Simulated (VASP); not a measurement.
# CaO in VASP: notebook

CaO is run at these levels: PBE, r2SCAN; tasks: single point.

All numbers are computed with VASP 6.6.1; they aren't measurements. Logs are shortened: lines on timing, memory, paths and dates and some standing lists are left out, and cuts for length are marked.

**1. The cell of the first run**

The structure is orthorhombic, space group Cmmm (No. 65). The conventional cell has a = 4.072 Å, b = 4.140 Å, c = 2.903 Å, α = 90.00°, β = 90.00°, γ = 90.00°. Ca (site symmetry mmm) has 8 O at 2.50 to 2.53 Å and 6 Ca at 2.90 Å within 3.3 Å. O (site symmetry mmm) has 8 Ca at 2.50 to 2.53 Å and 6 O at 2.90 Å within 3.3 Å.

**2. Single point, PBE (shear xy strain +1.7%)**

INCAR

```
ALGO     = Normal         # electronic algorithm
EDIFF    = 1E-6           # SCF threshold, eV
ENCUT    = 520            # plane-wave cutoff, eV
GGA      = PE             # functional
ISIF     = 2              # what is computed and relaxed
ISMEAR   = -1             # smearing method
LASPH    = T              # aspherical terms in the spheres
LCHARG   = T              # write CHGCAR
LELF     = T              # ELF
LREAL    = F              # projectors in reciprocal space
LVHAR    = T            
LWAVE    = F              # write WAVECAR
NBANDS   = 15             # bands
NELM     = 80             # most SCF steps
PREC     = Accurate       # precision mode
SIGMA    = 0.02           # smearing width, eV
```

KPOINTS

```
k-points
0
Gamma
  8 8 8
```

POSCAR

```
CaO
1.0
    2.9032089683      0.0239514740      0.0000000000
    0.0239514740      2.9032089683      0.0000000000
    0.0000000000      0.0000000000      2.9032089683
Ca O
1 1
Direct
    0.0000000000      0.0000000000      0.0000000000
    0.5000000000      0.5000000000      0.5000000000
```

Potentials or basis: VASP PAW PBE potentials, release 64 (Ca_sv, O).

Command:

```console
> cat potpaw_PBE.64/Ca_sv/POTCAR potpaw_PBE.64/O/POTCAR > POTCAR
> mpirun -np 1 vasp_std > vasp.out
```

OUTCAR:

```text
EDIFF = 1E-6
   ENCUT = 520
   GGA = PE
   ISIF = 2
   ISMEAR = -1
   LASPH = T
   LREAL = F
   NELM = 80
   PREC = Accurate

 ion  position               nearest neighbor table
   1  0.000  0.000  0.000-   2 2.50   2 2.50   2 2.50   2 2.50   2 2.53   2 2.53   2 2.53   2 2.53

   2  0.500  0.500  0.500-   1 2.50   1 2.50   1 2.50   1 2.50   1 2.53   1 2.53   1 2.53   1 2.53

  LATTYP: Found a base centered orthorhombic cell.
 ALAT       =     4.0718849980
 B/A-ratio  =     1.0166372574
 C/A-ratio  =     0.7129889399

  Lattice vectors:

 A1 = (  -0.0239514740,  -2.9032089683,   0.0000000000)
 A2 = (   2.9032089683,   0.0239514740,   0.0000000000)
 A3 = (   0.0000000000,   0.0000000000,   2.9032089683)

Analysis of symmetry for initial positions (statically):
=====================================================================
 Subroutine PRICEL returns:
 Original cell was already a primitive cell.

 Routine SETGRP: Setting up the symmetry group for a
 base centered orthorhombic supercell.

 Subroutine GETGRP returns: Found  8 space group operations
 (whereof  8 operations were pure point group operations)
 out of a pool of  8 trial point group operations.

The static configuration has the point symmetry D_2h.

Analysis of symmetry for dynamics (positions and initial velocities):
=====================================================================
 Subroutine PRICEL returns:
 Original cell was already a primitive cell.

 Routine SETGRP: Setting up the symmetry group for a
 base centered orthorhombic supercell.

 Subroutine GETGRP returns: Found  8 space group operations
 (whereof  8 operations were pure point group operations)
 out of a pool of  8 trial point group operations.

The dynamic configuration has the point symmetry D_2h.

 Subroutine INISYM returns: Found  8 space group operations
 (whereof  8 operations are pure point group operations),
 and found     1 'primitive' translations

----------------------------------------------------------------------------------------

                                     Primitive cell

  volume of cell :      24.4684

  direct lattice vectors                    reciprocal lattice vectors
     2.903208968  0.023951474  0.000000000     0.344469888 -0.002841877  0.000000000
     0.023951474  2.903208968  0.000000000    -0.002841877  0.344469888  0.000000000
     0.000000000  0.000000000  2.903208968     0.000000000  0.000000000  0.344446442

  length of vectors
     2.903307766  2.903307766  2.903208968     0.344481610  0.344481610  0.344446442

[... 91 lines left out ...]
   NELECT =      16.0000    total number of electrons
   NUPDOWN=      -1.0000    fix difference up-down
   EMIN   =  10.00;   EMAX   =-10.00  energy-range for DOS
   EFERMI =   0.00;   METHOD = LEGACY
   ISMEAR =    -1;   SIGMA  =   0.02  broadening in eV -4-tet -1-fermi 0-gaus
   EFERMI_NEDOS =   21; number of points for ismear=-14 and -15
   IALGO  =     38    algorithm
   IMIX   =      4    mixing-type and parameters
     AMIX     =   0.40;   BMIX     =  1.00
     AMIX_MAG =   1.60;   BMIX_MAG =  1.00
  volume/ion in A,a.u.               =      12.23        82.56
  Fermi-wavevector in a.u.,A,eV,Ry     =   1.420953  2.685212 27.471625  2.019107
  Thomas-Fermi vector in A             =   2.541814
   LORBIT       =      0    0 simple, 1 ext, 2 COOP (PROOUT), +10 PAW based schemes
   GGA     = PE    functional components
   LHFCALC =     F    Hartree Fock is set to
   AEXX    =    0.0000 exact exchange contribution
   IVDW    =     0    specifies the selected vdW correction
   LEPSILON=     F    determine dielectric tensor
   LRPA    =     F    only Hartree local field effects (RPA)
 non-spin polarized calculation
  energy-cutoff  :      520.00
  volume of cell :       24.47
 maximum number of plane-waves:       679
 NGX is ok and might be reduce to    24

 number of electron      15.9999997 magnetization

 Free energy of the ion-electron system (eV)
  ---------------------------------------------------
  ext. energy  EPLUGINS =         0.00000000
  ---------------------------------------------------
  free energy    TOTEN  =       -11.81340692 eV

  energy without entropy =      -11.81340692  energy(sigma->0) =      -11.81340692

 E-fermi :   4.6940     XC(G=0): -11.2630

 val. band max:        4.1849706201   @ k =   0.5000   0.0000   0.5000
 cond. band min:       6.9443972467   @ k =   0.0000   0.0000   0.0000
 fundamental gap:      2.7594266267
 Fermi energy:         4.6940313327

 k-point     1 :       0.0000    0.0000    0.0000
  band No.  band energies     occupation
      1     -35.1079      2.00000
      2     -15.5492      2.00000
      3     -15.5484      2.00000
      4     -15.5482      2.00000
      5     -12.2667      2.00000
      6       3.8744      2.00000
      7       3.8805      2.00000
      8       3.8872      2.00000
      9       6.9444      0.00000
     10       6.9465      0.00000
     11       9.4094      0.00000
     12      12.6113      0.00000
     13      12.6274      0.00000
     14      12.6431      0.00000
[... 401 lines left out ...]
      2     -16.3415      2.00000
      3     -15.6840      2.00000
      4     -15.4695      2.00000
      5     -11.5431      2.00000
      6       1.8823      2.00000
      7       3.2428      2.00000
      8       3.6582      2.00000
      9       7.7887      0.00000
     10       9.3607      0.00000
     11      11.0349      0.00000
     12      12.0939      0.00000
     13      12.7830      0.00000
     14      13.0040      0.00000
     15      21.1691      0.00000

 [... further k-points ...]

------------------------ aborting loop because EDIFF is reached ----------------------------------------

  FORCE on cell =-STRESS in cart. coord.  units (eV):
  Direction    XX          YY          ZZ          XY          YZ          ZX
  --------------------------------------------------------------------------------------
  -------------------------------------------------------------------------------------
  Total        0.6639729      0.6639729      0.6640002      0.0152396      0.0000000      0.0000000
  in kB       43.4766023     43.4766023     43.4783892      0.9978797      0.0000000      0.0000000
  external PRESSURE =      43.4771980 kB  Pullay stress =       0.0000000 kB

 VOLUME and BASIS-vectors are now :
 -----------------------------------------------------------------------------
  energy-cutoff  :      520.00
  volume of cell :       24.47
      direct lattice vectors                 reciprocal lattice vectors
     2.903208968  0.023951474  0.000000000     0.344469888 -0.002841877  0.000000000
     0.023951474  2.903208968  0.000000000    -0.002841877  0.344469888  0.000000000
     0.000000000  0.000000000  2.903208968     0.000000000  0.000000000  0.344446442

 POSITION                                       TOTAL-FORCE (eV/Angst)
 -----------------------------------------------------------------------------------
      0.00000      0.00000      0.00000        -0.000000      0.000000      0.000000
      1.46358      1.46358      1.45160         0.000000     -0.000000      0.000000
 -----------------------------------------------------------------------------------
    total drift:                                0.000000      0.000000     -0.000000

  FREE ENERGIE OF THE ION-ELECTRON SYSTEM (eV)
  ---------------------------------------------------
  free  energy   TOTEN  =       -11.8134069150 eV

  energy  without entropy=      -11.8134069150  energy(sigma->0) =      -11.81340692
```

stdout:

```text
POSCAR found type information on POSCAR CaO
 POSCAR found :  2 types and       2 ions
 scaLAPACK will be used
 LDA part: xc-table for (Slater+PW92), standard interpolation
 POSCAR, INCAR and KPOINTS ok, starting setup
 FFT: planning ... GRIDC
 FFT: planning ... GRID_SOFT
 FFT: planning ... GRID
 WAVECAR not read
 entering main loop
```

Run time: 19 s. Hardware: 1 thread of Intel Xeon Platinum 8488C (Sapphire Rapids), shared host; peak memory 0.16 GiB.

What came out:

```yaml
Free_energy: -11.8134 eV
Pressure: 4.3 GPa
Band_gap_on_the_k_mesh: 2.76 eV (least direct gap 3.06 eV)
```

Stress tensor (GPa, compression positive):
```
4.35 0.10 0.00
0.10 4.35 0.00
0.00 0.00 4.35
```

Caveat: the cell differs from its parent crystal (shear xy strain +1.7%); the cell stands under pressure; the structure was generated, so it needn't be the stable form of CaO.

**3. Single point, r2SCAN (epitaxial xy strain -3.7%)**

POSCAR

```
CaO
1.0
    2.7954999156      0.0000000000      0.0000000000
    0.0000000000      2.7954999156      0.0000000000
    0.0000000000      0.0000000000      2.9012237600
Ca O
1 1
Direct
    0.0000000000      0.0000000000      0.0000000000
    0.5000000000      0.5000000000      0.5000000000
```

INCAR.step1

```
SYSTEM = CaO
PREC = Accurate
ENCUT = 520
ISMEAR = 0
SIGMA = 0.01
LREAL = .False.
LASPH = .True.
NELM = 100
NBANDS = 15
GGA = PE
ALGO = Normal
EDIFF = 1E-4
LWAVE = .True.
LCHARG = .False.
```

INCAR.step2

```
SYSTEM = CaO
PREC = Accurate
ENCUT = 520
EDIFF = 1E-6
ISMEAR = 0
SIGMA = 0.01
LREAL = .False.
LASPH = .True.
NELM = 100
ALGO = Normal
ISIF = 2
LWAVE = .False.
LCHARG = .False.
METAGGA = R2SCAN
LMIXTAU = .True.
NBANDS = 15
ISTART = 1
```

KPOINTS

```
regular mesh
0
Gamma
  8 8 8
  0 0 0
```

Potentials or basis: VASP PAW PBE potentials, release 64 (Ca_sv, O).

Command:

```console
> cat potpaw_PBE.64/Ca_sv/POTCAR potpaw_PBE.64/O/POTCAR > POTCAR
> cp INCAR.step1 INCAR
> mpirun -np 1 vasp_std > vasp.out
> cp INCAR.step2 INCAR
> mpirun -np 1 vasp_std > vasp.out
```

It took 43 s on 1 thread of Intel Xeon Platinum 8488C (Sapphire Rapids), shared host; peak memory 0.16 GiB.

Results (log left out):

```yaml
Free_energy: -18.4035 eV
Pressure: 12.4 GPa
Band_gap_on_the_k_mesh: 3.11 eV (least direct gap 3.38 eV)
```

Stress tensor (GPa, compression positive):
```
17.89  0.00  0.00
 0.00 17.89  0.00
 0.00  0.00  1.50
```

Levels at points of the mesh, in eV from the valence-band top:
```tsv
k point	band 5	band 6	band 7	band 8	band 9	band 10	band 11	band 12
(0.00, 0.00, 0.00)	-17.76	-0.63	-0.28	-0.28	3.11	3.11	6.98	9.33
(0.50, 0.00, 0.00)	-16.18	-4.12	-1.31	-0.81	4.29	8.36	9.02	9.07
(0.50, 0.50, 0.00)	-16.95	-2.32	-2.32	-0.32	4.76	5.08	7.04	7.04
(0.00, 0.00, 0.50)	-16.17	-4.13	-0.89	-0.89	4.03	7.84	9.39	9.39
(0.50, 0.00, 0.50)	-17.07	-2.39	-2.27	0.00	4.43	5.70	7.30	7.65
(0.50, 0.50, 0.50)	-16.40	-3.95	-3.91	-3.91	8.77	9.13	9.13	10.98
```

Caveat: the cell differs from its parent crystal (epitaxial xy strain -3.7%); the stress differs along the axes, from 1 to 18 GPa; the structure was generated, so it needn't be the stable form of CaO; the PAW data sets were made with another functional, which shifts forces and pressure a little. A k mesh can miss the band edges.
